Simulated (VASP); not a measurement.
# Si12N16O (a cell with a defect) in VASP: a series of runs

Runs on Si12N16O (a cell with a defect). Level: PBE. Tasks: single point.

Program: VASP 6.6.1. These are calculated values, not measurements. Logs are shortened: lines on timing, memory, paths and dates and some standing lists are left out, and cuts for length are marked.

### 1 The cell of the first run

The cell holds a defect, 29 atoms: a = 7.663 Å, b = 7.663 Å, c = 5.852 Å, α = 90.00°, β = 90.00°, γ = 120.00°.

### 2 Single point, PBE

The input, INCAR:

```
PREC = Accurate
ENCUT = 520
EDIFF = 1E-6
ISMEAR = -1
SIGMA = 0.01
LREAL = Auto
LASPH = True
NELM = 120
ALGO = Normal
ISIF = 2
LWAVE = False
LCHARG = False
GGA = PE
NELECT = 136.0
NBANDS = 87
GGA_COMPAT = False
ISYM = -1
```

The input, KPOINTS:

```
explicit points
1
Reciprocal
  0.25000000   0.25000000   0.25000000 1
```

The input, POSCAR:

```
Si12N16O
1.0
    7.6633883300      0.0000000000      0.0000000000
   -3.8316941700      6.6366889800      0.0000000000
    0.0000000000      0.0000000000      5.8522780000
Si N O
12 16 1
Direct
    0.2360201070      0.8280422688      0.3723370626
    0.4095164441      0.2346783170      0.1302530399
    0.8247305506      0.5856358512      0.1345380380
    0.1763274128      0.4081923996      0.3767486780
    0.5935443553      0.7626670491      0.3766411985
    0.7718003661      0.1686509649      0.1275805763
    0.1569062663      0.8888427675      0.8591005075
    0.4145390294      0.2357439086      0.6256141626
    0.8275869939      0.5964871959      0.6355250041
    0.1849518826      0.4146795199      0.8744883616
    0.5869259660      0.7624707162      0.8759330982
    0.7711785172      0.1713071086      0.6312586313
    0.3350178917      0.6678706827      0.3679264724
    0.6674564804      0.3257773577      0.1409461410
    0.9722480112      0.6670892690      0.3833736196
    0.2851187820      0.9737347975      0.1255359024
    0.6756684883      0.6988686699      0.1289706333
    0.3382188782      0.3094228170      0.3789382528
    0.0340175712      0.3228206123      0.1265881423
    0.7039674023      0.0255577744      0.3789432081
    0.3386082659      0.6618911950      0.8746561595
    0.6729371844      0.3335756741      0.6276805374
    0.9641267596      0.6341520618      0.8879432932
    0.3219020042      0.9763803938      0.6154953678
    0.6587887787      0.6849633927      0.6239683077
    0.3495825047      0.3102631457      0.8781216477
    0.0332804949      0.3332657303      0.6246499226
    0.6944011196      0.0279642455      0.8796002172
    0.0128278097     -0.0269738420     -0.2147708978
```

Potentials or basis: VASP PAW PBE potentials, release 64 (Si, N, O).

The run is started by

```sh
$ cat potpaw_PBE.64/Si/POTCAR potpaw_PBE.64/N/POTCAR potpaw_PBE.64/O/POTCAR > POTCAR
$ mpirun -np 1 vasp_std > vasp.out
```

OUTCAR:

```text
PREC = Accurate
   ENCUT = 520
   EDIFF = 1E-6
   ISMEAR = -1
   LREAL = Auto
   LASPH = True
   NELM = 120
   ISIF = 2
   GGA = PE
   NELECT = 136.0
   ISYM = -1

 ion  position               nearest neighbor table
   1  0.236  0.828  0.372-  24 1.73  13 1.74  16 1.75  15 1.77   7 3.00   4 3.02   5 3.02   2 3.06
                             3 3.08   8 3.09   9 3.12   7 3.14
   2  0.410  0.235  0.130-  26 1.73  16 1.73  14 1.74  18 1.75   7 2.86   8 2.90   8 2.95   3 2.97
                             1 3.06   6 3.06   4 3.07  10 3.08
   3  0.825  0.586  0.135-  23 1.72  14 1.74  17 1.75  15 1.76   9 2.92   7 2.93   9 2.93   2 2.97
                             6 3.01   5 3.06   1 3.08
   4  0.176  0.408  0.377-  27 1.73  13 1.74  19 1.75  18 1.75  10 2.91  10 2.94   5 2.99   1 3.02
                             6 3.07   2 3.07  12 3.09   8 3.10
   5  0.594  0.763  0.377-  25 1.73  13 1.74  17 1.74  20 1.75  11 2.92  11 2.93   4 2.99   1 3.02
                             3 3.06   9 3.07   6 3.07  12 3.10
   6  0.772  0.169  0.128-  28 1.73  14 1.75  19 1.75  20 1.75  12 2.90  12 2.95   3 3.01   2 3.06
                             4 3.07   5 3.07  11 3.07  10 3.13
   7  0.157  0.889  0.859-  29 1.59  23 1.77  16 1.78  24 1.80   9 2.73   8 2.75   2 2.86   3 2.93
                             1 3.00   1 3.14
   8  0.415  0.236  0.626-  22 1.73  26 1.74  24 1.75  18 1.75   7 2.75   2 2.90   2 2.95   9 2.99
                            12 3.01  10 3.08   1 3.09   4 3.10
   9  0.828  0.596  0.636-  25 1.74  23 1.75  22 1.75  15 1.76   7 2.73   3 2.92   3 2.93   8 2.99
                            11 3.06  12 3.07   5 3.07   1 3.12
  10  0.185  0.415  0.874-  21 1.66  27 1.78  19 1.79  26 1.80  11 2.90   4 2.91   4 2.94   2 3.08
                             8 3.08  12 3.11   6 3.13
  11  0.587  0.762  0.876-  21 1.66  28 1.77  25 1.78  17 1.80  10 2.90   5 2.92   5 2.93   9 3.06
                            12 3.07   6 3.07
  12  0.771  0.171  0.631-  28 1.74  22 1.75  27 1.76  20 1.77   6 2.90   6 2.95   8 3.01   9 3.07
                            11 3.07   4 3.09   5 3.10  10 3.11
  13  0.335  0.668  0.368-   1 1.74   5 1.74   4 1.74
  14  0.667  0.326  0.141-   2 1.74   3 1.74   6 1.75
  15  0.972  0.667  0.383-   3 1.76   9 1.76   1 1.77
  16  0.285  0.974  0.126-   2 1.73   1 1.75   7 1.78
  17  0.676  0.699  0.129-   5 1.74   3 1.75  11 1.80
  18  0.338  0.309  0.379-   4 1.75   2 1.75   8 1.75
  19  0.034  0.323  0.127-   4 1.75   6 1.75  10 1.79
  20  0.704  0.026  0.379-   6 1.75   5 1.75  12 1.77
  21  0.339  0.662  0.875-  10 1.66  11 1.66
  22  0.673  0.334  0.628-   8 1.73  12 1.75   9 1.75
  23  0.964  0.634  0.888-   3 1.72   9 1.75   7 1.77
  24  0.322  0.976  0.615-   1 1.73   8 1.75   7 1.80
  25  0.659  0.685  0.624-   5 1.73   9 1.74  11 1.78
  26  0.350  0.310  0.878-   2 1.73   8 1.74  10 1.80
  27  0.033  0.333  0.625-   4 1.73  12 1.76  10 1.78
  28  0.694  0.028  0.880-   6 1.73  12 1.74  11 1.77
  29  0.013  0.973  0.785-   7 1.59

IMPORTANT INFORMATION: All symmetrisations will be switched off!
NOSYMM: (Re-)initialisation of all symmetry stuff for point group C_1.

----------------------------------------------------------------------------------------

                                     Primitive cell

  volume of cell :     297.6441

  direct lattice vectors                    reciprocal lattice vectors
     7.663388330  0.000000000  0.000000000     0.130490582  0.075338772  0.000000000
    -3.831694170  6.636688980  0.000000000     0.000000000  0.150677545  0.000000000
     0.000000000  0.000000000  5.852278000     0.000000000  0.000000000  0.170873632

  length of vectors
     7.663388330  7.663388339  5.852278000     0.150677545  0.150677545  0.170873632

  position of ions in fractional coordinates (direct lattice)
     0.236020107  0.828042269  0.372337063
     0.409516444  0.234678317  0.130253040
     0.824730551  0.585635851  0.134538038
     0.176327413  0.408192400  0.376748678
     0.593544355  0.762667049  0.376641199
     0.771800366  0.168650965  0.127580576
[... 21 lines left out ...]
     0.694401120  0.027964246  0.879600217
     0.012827810  0.973026158  0.785229102

  ion indices of the primitive-cell ions
   primitive index   ion index
                 1           1
                 2           2
                 3           3
                 4           4
                 5           5
                 6           6
[... 21 lines left out ...]
                28          28
                29          29

----------------------------------------------------------------------------------------

 KPOINTS: explicit points

Read explicit list of k-points.

 Found      1 k-points:

 Following reciprocal coordinates:
            Coordinates               Weight
  0.250000  0.250000  0.250000      1.000000
   k-points           NKPTS =      1   k-points in BZ     NKDIM =      1   number of bands    NBANDS=     87
[... 6 lines left out ...]
   NGXF,Y,Z  is equivalent  to a cutoff of  26.03, 26.03, 27.27 a.u.
 SYSTEM =  unknown system
   PREC   = accura    normal or accurate (medium, high low for compatibility)
   ISTART =      0    job   : 0-new  1-cont  2-samecut
   ICHARG =      2    charge: 1-file 2-atom 10-const
   ISPIN  =      1    spin polarized calculation?
   LNONCOLLINEAR =      F non collinear calculations
   LSORBIT =      F    spin-orbit coupling
   LASPH  =      T    aspherical Exc in radial PAW
   ENCUT  =  520.0 eV  38.22 Ry    6.18 a.u.  14.25 14.25 10.88*2*pi/ulx,y,z
   NELM   =    120;   NELMIN=  2; NELMDL= -5     # of ELM steps
   EDIFF  = 0.1E-05   stopping-criterion for ELM
   LREAL  =      T    real-space projection
   EDIFFG = 0.1E-04   stopping-criterion for IOM
   NSW    =      0    number of steps for IOM
   IBRION =     -1    ionic relax: 0-MD 1-quasi-New 2-CG
   NFREE  =      0    steps in history (QN), initial steepest desc. (CG)
   ISIF   =      2    stress and relaxation
   ISYM   =     -1    0-nonsym 1-usesym 2-fastsym
   POTIM  = 0.5000    time-step for ionic-motion
   TEBEG  =    0.0;   TEEND  =   0.0 temperature during run
   PSTRESS=    0.0 pullay stress
   NELECT =     136.0000    total number of electrons
   NUPDOWN=      -1.0000    fix difference up-down
   EMIN   =  10.00;   EMAX   =-10.00  energy-range for DOS
   EFERMI =   0.00;   METHOD = LEGACY
   ISMEAR =    -1;   SIGMA  =   0.01  broadening in eV -4-tet -1-fermi 0-gaus
   EFERMI_NEDOS =   21; number of points for ismear=-14 and -15
   IALGO  =     38    algorithm
   IMIX   =      4    mixing-type and parameters
     AMIX     =   0.40;   BMIX     =  1.00
     AMIX_MAG =   1.60;   BMIX_MAG =  1.00
  volume/ion in A,a.u.               =      10.26        69.26
  Fermi-wavevector in a.u.,A,eV,Ry     =   1.260923  2.382800 21.632283  1.589928
  Thomas-Fermi vector in A             =   2.394409
   LORBIT       =      0    0 simple, 1 ext, 2 COOP (PROOUT), +10 PAW based schemes
   GGA     = PE    functional components
   LHFCALC =     F    Hartree Fock is set to
   AEXX    =    0.0000 exact exchange contribution
   IVDW    =     0    specifies the selected vdW correction
   LEPSILON=     F    determine dielectric tensor
   LRPA    =     F    only Hartree local field effects (RPA)
 non-spin polarized calculation
  energy-cutoff  :      520.00
  volume of cell :      297.64
 maximum number of plane-waves:      8005
 NGX is ok and might be reduce to    56
   NGX = 29   NGY = 29   NGZ = 21

 number of electron     135.9999996 magnetization

 Free energy of the ion-electron system (eV)
  ---------------------------------------------------
  ext. energy  EPLUGINS =         0.00000000
  ---------------------------------------------------
  free energy    TOTEN  =      -216.79199326 eV

  energy without entropy =     -216.79199326  energy(sigma->0) =     -216.79199326

 E-fermi :   7.5254     XC(G=0): -11.0320

 val. band max:        7.2098061543   @ k =   0.2500   0.2500   0.2500
 cond. band min:      11.4711418557   @ k =   0.2500   0.2500   0.2500
 fundamental gap:      4.2613357014
 Fermi energy:         7.5254186525

 k-point     1 :       0.2500    0.2500    0.2500
  band No.  band energies     occupation
      1     -11.0654      2.00000
      2     -10.7741      2.00000
      3     -10.4133      2.00000
      4      -9.9010      2.00000
      5      -9.6430      2.00000
      6      -9.3808      2.00000
[... 72 lines left out ...]
     79      12.9573      0.00000
     80      13.0173      0.00000
 [bands above 80 left out]

------------------------ aborting loop because EDIFF is reached ----------------------------------------

  FORCE on cell =-STRESS in cart. coord.  units (eV):
  Direction    XX          YY          ZZ          XY          YZ          ZX
  --------------------------------------------------------------------------------------
  -------------------------------------------------------------------------------------
  Total       27.6206349     32.5162203     17.3674658      2.9872105     -1.1244207     -1.9007023
  in kB      148.6780966    175.0303628     93.4866909     16.0797450     -6.0526026    -10.2312203
  external PRESSURE =     139.0650501 kB  Pullay stress =       0.0000000 kB

 VOLUME and BASIS-vectors are now :
 -----------------------------------------------------------------------------
  energy-cutoff  :      520.00
  volume of cell :      297.64
      direct lattice vectors                 reciprocal lattice vectors
     7.663388330  0.000000000  0.000000000     0.130490582  0.075338772  0.000000000
    -3.831694170  6.636688980  0.000000000     0.000000000  0.150677545  0.000000000
     0.000000000  0.000000000  5.852278000     0.000000000  0.000000000  0.170873632

 POSITION                                       TOTAL-FORCE (eV/Angst)
 -----------------------------------------------------------------------------------
     -1.36409      5.49546      2.17902         0.005110     -0.009895     -0.000823
      2.23907      1.55749      0.76228         0.008990      0.011189     -0.011416
      4.07625      3.88668      0.78735        -0.003090      0.001472     -0.010745
     -0.21280      2.70905      2.20484         0.005524      0.007200     -0.006059
      1.62625      5.06158      2.20421         0.002014      0.009224     -0.002608
      5.26839      1.11928      0.74664         0.012158     -0.002647     -0.005315
[... 21 lines left out ...]
      5.21431      0.18559      5.14766         0.014051     -0.014467     -0.011594
     -3.63003      6.45767      4.59538        -0.171710      0.099877      0.164188
 -----------------------------------------------------------------------------------
    total drift:                               -0.014712      0.006683     -0.007899

  FREE ENERGIE OF THE ION-ELECTRON SYSTEM (eV)
  ---------------------------------------------------
  free  energy   TOTEN  =      -216.7919932569 eV

  energy  without entropy=     -216.7919932569  energy(sigma->0) =     -216.79199326
```

Wall time 2.3 min (1 thread of AMD EPYC 7R43 (Zen 3), shared host); peak memory 0.36 GiB.

Results:

| Property | Result |
| --- | --- |
| Free energy | -216.7920 eV |
| Largest force | 0.258 eV/Å |

Forces on the atoms (eV/Å):
```
Si   0.005 -0.010 -0.001
Si   0.009  0.011 -0.011
Si  -0.003  0.001 -0.011
Si   0.006  0.007 -0.006
Si   0.002  0.009 -0.003
Si   0.012 -0.003 -0.005
Si   0.000  0.026  0.060
Si  -0.022 -0.003  0.002
Si   0.012 -0.178 -0.050
Si  -0.018 -0.022 -0.003
Si   0.024  0.025 -0.003
Si   0.018 -0.015 -0.010
N    0.007  0.012  0.005
N    0.016  0.001 -0.010
N    0.011 -0.016 -0.012
N   -0.009 -0.003  0.004
N    0.007 -0.008 -0.005
N    0.012  0.024 -0.008
N    0.010  0.013 -0.010
N    0.009 -0.006 -0.009
N    0.013 -0.008 -0.013
N    0.016 -0.012 -0.021
N   -0.014  0.017 -0.032
N   -0.077 -0.001 -0.005
N    0.056  0.044  0.006
N    0.034  0.016  0.001
N    0.022 -0.008  0.000
N    0.014 -0.014 -0.012
O   -0.172  0.100  0.164
```

Caveat: the cell carries a net charge on a neutralising background, which shifts energy and pressure; the cell is charged against a uniform background, so pressure and absolute levels hang on convention.

### 3 Single point, PBE

The input, INCAR:

```
  PREC = Accurate
  ENCUT = 520
  EDIFF = 1E-6
  ISMEAR = -1
  SIGMA = 0.01
  LREAL = Auto
  LASPH = T
  NELM = 120
  ALGO = Normal
  ISIF = 2
  LWAVE = F
  LCHARG = T
  GGA = PE
  LELF = T
  LVHAR = T
  NELECT = 136.0
  NBANDS = 87
  GGA_COMPAT = F
  ISYM = -1
```

KPOINTS is that of step 2.

The input, POSCAR:

```
Si12N16O
1.0
    7.6633883300      0.0000000000      0.0000000000
   -3.8316941700      6.6366889800      0.0000000000
    0.0000000000      0.0000000000      5.8522780000
Si N O
12 16 1
Direct
    0.2363941774      0.8280805408      0.3715233624
    0.4059641090      0.2327246319      0.1261970125
    0.8255843303      0.5881182638      0.1354862158
    0.1708794826      0.3995002641      0.3762256338
    0.5873767443      0.7642170690      0.3717116651
    0.7652947494      0.1700923463      0.1265228685
    0.2233400012      0.8291690354      0.8702635111
    0.4178559492      0.2351329111      0.6278483353
    0.8758982256      0.7020842794      0.6496190031
    0.1720933359      0.4062962734      0.8732103977
    0.5887612860      0.7680736607      0.8727722777
    0.7616136821      0.1794846803      0.6275626346
    0.3276538675      0.6610091287      0.3630119758
    0.6642442013      0.3289994463      0.1382106250
    0.9731597863      0.6814075533      0.3806013658
    0.3034040610      0.9726092362      0.1220112920
    0.6672076174      0.6954714940      0.1229869805
    0.3264555506      0.2944915764      0.3772807785
    0.0284953604      0.3220611974      0.1258415954
    0.7024889890      0.0262899166      0.3751041902
    0.3295717656      0.6674873590      0.8755930597
    0.6694868905      0.3375574788      0.6313180953
    0.9704203570      0.6335594470      0.8950851275
    0.3308496163      0.9702306405      0.6181775712
    0.6369313578      0.6780920446      0.6212772189
    0.3341677750      0.3047073633      0.8771502311
    0.0290845323      0.3303685025      0.6235819624
    0.6947528616      0.0286685124      0.8778180052
   -0.0012979151     -0.0632598576     -0.2730582860
```

Potentials or basis: VASP PAW PBE potentials, release 64 (Si, N, O).

The run is started by

```sh
$ cat potpaw_PBE.64/Si/POTCAR potpaw_PBE.64/N/POTCAR potpaw_PBE.64/O/POTCAR > POTCAR
$ mpirun -np 1 vasp_std > vasp.out
```

Wall time 2.8 min (1 thread of AMD EPYC 7R43 (Zen 3), shared host); peak memory 0.37 GiB.

It converged, with:

* Free energy: -216.6830 eV
* Largest force: 0.171 eV/Å

Forces on the atoms (eV/Å):
```
Si   0.007 -0.004 -0.009
Si   0.004 -0.006  0.001
Si  -0.007 -0.009  0.004
Si   0.000  0.002  0.000
Si  -0.005  0.001  0.001
Si   0.010  0.008 -0.001
Si   0.021 -0.001  0.008
Si  -0.030 -0.002 -0.001
Si  -0.003 -0.162 -0.055
Si   0.002 -0.004 -0.001
Si   0.001  0.004  0.004
Si   0.039 -0.009 -0.001
N   -0.002 -0.001  0.001
N   -0.001  0.003  0.000
N   -0.009  0.004  0.007
N   -0.005  0.002  0.003
N    0.005  0.000  0.002
N   -0.001 -0.001  0.003
N   -0.004 -0.002  0.001
N    0.000 -0.002  0.004
N   -0.002 -0.002  0.000
N    0.000  0.024  0.000
N   -0.012  0.012 -0.003
N   -0.021  0.004  0.002
N    0.011  0.010 -0.003
N   -0.001 -0.004 -0.002
N   -0.005 -0.004 -0.002
N   -0.001  0.000 -0.002
O    0.008  0.139  0.037
```

Levels at points of the mesh, in eV from the Fermi level:
```csv
k point,band 65,band 66,band 67,band 68,band 69,band 70,band 71,band 72
"(0.25, 0.25, 0.25)",-1.28,-0.75,-0.47,-0.28,3.82,4.23,4.50,4.60
```

Caveat: the cell carries a net charge on a neutralising background, which shifts energy and pressure; the cell is charged against a uniform background, so pressure and absolute levels hang on convention.

### 4 Single point, PBE

The input, INCAR:

```
PREC = Accurate ; ENCUT = 520
EDIFF = 1E-6 ; ISMEAR = -1
SIGMA = 0.01 ; LREAL = Auto
LASPH = True ; NELM = 120
ALGO = Normal ; ISIF = 2
LWAVE = False ; LCHARG = False
GGA = PE ; NBANDS = 87
NELECT = 136.0 ; GGA_COMPAT = False
ISYM = -1
```

KPOINTS is that of step 3.

The input, POSCAR:

```
Si12N16O
1.0
    7.6633883300      0.0000000000      0.0000000000
   -3.8316941700      6.6366889800      0.0000000000
    0.0000000000      0.0000000000      5.8522780000
Si N O
12 16 1
Direct
    0.2360219860      0.8332432056      0.3771649262
    0.4077412486      0.2330458764      0.1245111733
    0.8355610492      0.5967088426      0.1323925487
    0.1752384227      0.4053408270      0.3723555169
    0.5855114508      0.7597377269      0.3600240795
    0.7684182656      0.1755412983      0.1257033586
    0.2475664765      0.8258328839      0.8764352958
    0.4210953928      0.2488070490      0.6263870240
    0.8407164830      0.6430283252      0.6431915914
    0.1848168396      0.4203493652      0.8729966348
    0.6455257037      0.7905686127      0.8446580972
    0.7713672920      0.1852530688      0.6266877616
    0.3270060025      0.6669527551      0.3569485250
    0.6690972149      0.3361992715      0.1374357131
    0.9752614063      0.6825442647      0.3838539454
    0.3074073874      0.9739953190      0.1254027919
    0.6764346631      0.7009968395      0.1162234603
    0.3211183217      0.2891779328      0.3716402399
    0.0326377218      0.3272652985      0.1229336679
    0.7019501977      0.0287298381      0.3764088104
    0.3567514628      0.6767385082      0.8687992949
    0.6800223301      0.3505168024      0.6317726191
    0.9875987529      0.6412875476      0.8928665043
    0.3125720854      0.9782177558      0.6270804292
    0.6044904024      0.6353645640      0.5928992095
    0.3303524430      0.2999506239      0.8777607626
    0.0363449067      0.3347068104      0.6230768600
    0.6893839783      0.0401483331      0.8746843537
   -0.1039413687     -0.1188226542     -0.2490110689
```

The run is started by

```sh
$ cat potpaw_PBE.64/Si/POTCAR potpaw_PBE.64/N/POTCAR potpaw_PBE.64/O/POTCAR > POTCAR
$ mpirun -np 1 vasp_std > vasp.out
```

Wall time 2.8 min (1 thread of AMD EPYC 7R43 (Zen 3), shared host); peak memory 0.36 GiB.

It converged, with:

```yaml
Free_energy: -217.1300 eV
Largest_force: 0.084 eV/Å
```

Forces in eV/Å, atoms in the order of the input:
```
Si  -0.006 -0.005 -0.007
Si   0.001 -0.006 -0.001
Si  -0.004 -0.006  0.010
Si   0.004  0.002  0.000
Si  -0.007  0.001 -0.007
Si   0.001  0.002 -0.007
Si  -0.003  0.016  0.004
Si  -0.016 -0.006  0.000
Si   0.041 -0.063 -0.036
Si   0.006 -0.023 -0.001
Si  -0.062 -0.008  0.038
Si   0.013 -0.003  0.003
N   -0.003  0.005  0.001
N   -0.001  0.003 -0.002
N   -0.001  0.001 -0.001
N    0.000  0.002  0.000
N    0.000  0.005  0.000
N   -0.001  0.004  0.001
N   -0.003 -0.001  0.001
N    0.000 -0.005  0.000
N    0.003  0.004 -0.001
N    0.001  0.006  0.000
N   -0.006  0.010 -0.002
N   -0.001  0.002 -0.001
N    0.007  0.006  0.004
N   -0.001  0.001  0.004
N   -0.002 -0.002 -0.001
N    0.006 -0.005  0.000
O    0.033  0.060  0.001
```

Levels at points of the mesh, in eV from the Fermi level:
| k point | band 65 | band 66 | band 67 | band 68 | band 69 | band 70 | band 71 | band 72 |
| --- | --- | --- | --- | --- | --- | --- | --- | --- |
| (0.25, 0.25, 0.25) | -1.20 | -1.02 | -0.84 | -0.26 | 3.94 | 4.28 | 4.35 | 4.66 |

Caveat: the cell carries a net charge on a neutralising background, which shifts energy and pressure; the cell is charged against a uniform background, so pressure and absolute levels hang on convention.
